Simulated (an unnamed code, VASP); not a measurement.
One calculation of Au, two programs

```
Au
1.0
     2.91587    0.00000    0.00000
    -1.45793    2.52522    0.00000
     0.00000    0.00000    4.89139
Au
2
Direct
  0.33333 0.66667 0.75000
  0.66667 0.33333 0.25000
```

Alike in both runs: task electric field gradients; functional PBE; k mesh 18 × 18 × 10; occupations fermi-dirac, width 0.15 eV; no spin polarisation.

```csv
,VASP,unnamed code
version,VASP 6.6.1,unnamed code
potentials or method,"VASP PAW PBE potentials, release 64 (Au_sv_GW)","scalar-relativistic, plane waves, PAW"
plane-wave cutoff (eV),400,420
valence electrons in the cell,38,38
```

```csv
,VASP,unnamed code,unnamed code less VASP
gap on the k mesh at the Fermi level (eV),none,none,-
size of Vzz on the site where it differs most (V/Å²),15.6,10.5,-5.11
```

A gap of «none» marks a metal or a gap that the smearing closes.

Spin-orbit coupling is off throughout.

Run times:

|  | VASP | unnamed code |
| --- | --- | --- |
| wall time | not given | 3.2 s |
| run on | 1 core | 1 thread |
| processor | AMD EPYC 9R45 (Zen 5) | Intel Xeon 6975P-C (Granite Rapids) |
| launch command | `mpirun -np 1 vasp_std > vasp.out` | `dft run input.yaml --threads 1 --pin off --max-ram 3072MiB --backend cpu --events-out ev --progress --plain --runs-dir out` |

Each time is that of a single run on a shared host, so it is rough. A time includes anything else that the run computed. The unnamed code was a development build. These times show the scale of the cost.
